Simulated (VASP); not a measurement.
A run of VASP 6.6.1 is set up as follows.

INCAR

```
PREC = Accurate
ENCUT = 400
EDIFF = 1E-6
ISMEAR = -1
SIGMA = 0.05
LREAL = F
LASPH = T
NELM = 120
ALGO = Normal
ISIF = 2
LWAVE = F
LCHARG = F
GGA = PS
IVDW = 12
NBANDS = 28
GGA_COMPAT = F
```

KPOINTS

```
regular mesh
0
Gamma
  4 4 2
```

Contents of POSCAR:

```
TePb2Se
1.0
    3.0500000000      3.0500000000      0.0000000000
   -3.0500000000      3.0500000000      0.0000000000
    0.0000000000      0.0000000000      6.3975000000
Se Te Pb
1 1 2
Direct
    0.5035170000      0.4990040000      0.0088300000
    0.9964540000      0.9997960000      0.4749250000
    0.0015900000      0.9835230000      0.9916100000
    0.5077820000      0.5057140000      0.4724190000
```

Potentials or basis: VASP PAW PBE potentials, release 64 (Se, Te, Pb_d).

Command:

```sh
$ cat potpaw_PBE.64/Se/POTCAR potpaw_PBE.64/Te/POTCAR potpaw_PBE.64/Pb_d/POTCAR > POTCAR
$ mpirun -np 1 vasp_std > vasp.out
```

Question: What does it give for the pressure?

Answer: 0.9 GPa.

Question: Estimate the band gap on the k mesh.

Answer: 0.38 eV, indirect (the least direct gap lies 1.9 meV higher).

Question: Estimate the largest force.

Answer: 0.264 eV/Å.

Stress tensor (GPa, compression positive):
```
 0.91 -0.01  0.02
-0.01  1.02  0.13
 0.02  0.13  0.87
```

Caveat: the k points lie up to 0.49 Å⁻¹ apart; the PAW data sets were made with another functional, which shifts forces and pressure a little; spin-orbit coupling is left out, which moves the levels of the heavy elements.

Time and hardware: the PBEsol+D3(BJ) single point behind this (4 atoms in its input) took 35 s (wall time) on one MPI rank of Intel Xeon Platinum 8259CL (Skylake/Cascade Lake). The host was shared with other jobs, which can slow a run.
